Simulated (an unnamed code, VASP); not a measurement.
**Two plane-wave programs on FeGe**

File INCAR:

```
SYSTEM = FeGe
PREC     = Accurate       ! precision mode
ENCUT    = 690            ! plane-wave cutoff, eV
EDIFF    = 1E-6           ! SCF threshold, eV
ISMEAR   = -1             ! smearing method
SIGMA    = 0.05           ! smearing width, eV
LREAL    = .False.        ! projectors in reciprocal space
LASPH    = .True.         ! aspherical terms in the spheres
NELM     = 200            ! most SCF steps
ALGO     = Normal         ! electronic algorithm
ISIF     = 2              ! what is computed and relaxed
LWAVE    = .False.        ! write WAVECAR
LCHARG   = .True.         ! write CHGCAR
ISPIN    = 2              ! spin polarisation
MAGMOM   = 0 0 0 3 3 3    ! initial moments
LORBIT   = 11             ! projections on sites
LMAXMIX  = 4              ! l up to which the mixer works
GGA      = CA             ! functional
LELF     = .True.         ! ELF
LVHAR    = .True.       
NBANDS   = 58             ! bands
GGA_COMPAT= .False.
```

KPOINTS

```
regular mesh
0
Gamma
  6 6 7
  0 0 0
```

The input POSCAR:

```
FeGe
1.0
    5.0633678031      0.0000000000      0.0000000000
   -2.5316839015      4.3850051461      0.0000000000
    0.0000000000      0.0000000000      4.1699223156
Ge Fe
3 3
Direct
    0.6666666667      0.3333333333      0.5000000000
    0.3333333333      0.6666666667      0.5000000000
    0.0000000000      0.0000000000      0.0000000000
    0.0000000000      0.5000000000      0.0000000000
    0.5000000000      0.5000000000      0.0000000000
    0.5000000000      0.0000000000      0.0000000000
```

The input input.yaml:

```yaml
crystal:
  lattice:
    - [5.0633678031, 0.0, 0.0]
    - [-2.5316839015, 4.3850051461, 0.0]
    - [0.0, 0.0, 4.1699223156]
  atoms:
    - { symbol: Ge, position: [0.6666666667, 0.3333333333, 0.5] }
    - { symbol: Ge, position: [0.3333333333, 0.6666666667, 0.5] }
    - { symbol: Ge, position: [0.0, 0.0, 0.0] }
    - { symbol: Fe, position: [0.0, 0.5, 0.0], spin: 3.0 }
    - { symbol: Fe, position: [0.5, 0.5, 0.0], spin: 3.0 }
    - { symbol: Fe, position: [0.5, 0.0, 0.0], spin: 3.0 }
hamiltonian:
  xc: lda
  pseudopotentials: { kind: paw }
magnetization:
  spin_polarized: true
kpoints:
  mp_grid: { grid: [6, 6, 7] }
scf:
  occupations: { method: fermi_dirac, width: 0.05 }
output:
  forces: true
  stress: true
  eigenvalues: true
```

Alike in both runs: task single point; functional LDA; k mesh 6 × 6 × 7; occupations fermi-dirac, width 0.05 eV; collinear spin.

|  | VASP | unnamed code |
| --- | --- | --- |
| version | VASP 6.6.1 | unnamed code |
| potentials or method | VASP PAW LDA potentials, release 64 (Ge_d, Fe_sv) | unnamed-code PAW |
| plane-wave cutoff (eV) | 690 | 420 |
| valence electrons in the cell | 90 | 90 |

|  | VASP | unnamed code | unnamed code less VASP |
| --- | --- | --- | --- |
| gap on the k mesh at the Fermi level (eV) | none | none | - |
| pressure (GPa) | -19.0 | -18.5 | +0.54 |
| traceless stress, the component that is largest in VASP (GPa) | -0.26 | -0.05 | +0.211 |
| net moment per atom (μB) | 0.68 | 0.70 | +0.020 |
| size of the moment on the site where the two differ most (μB) | 1.38 | 1.48 | +0.100 |

LDA's correlation is that of Perdew and Zunger in VASP and of Perdew and Wang (1992) in the unnamed code. Site moments also hang on the region over which each program counts them. A gap of «none» marks a metal or a gap that the smearing closes.

Time and hardware:

|  | VASP | unnamed code |
| --- | --- | --- |
| wall time | not given | 19 s |
| run on | 1 core | 1 thread |
| processor | Intel Xeon Platinum 8488C (Sapphire Rapids) | Intel Xeon at 2.3 GHz |
| launch command | `mpirun -np 1 vasp_std > vasp.out` | `dft run input.yaml --threads 1 --pin off --max-ram 3584MiB --backend cpu --events-out ev --progress --plain --runs-dir out` |

Each run was timed once on a host shared with other jobs, which can slow it. A run may also have computed things that aren't shown. The unnamed code was a development build.
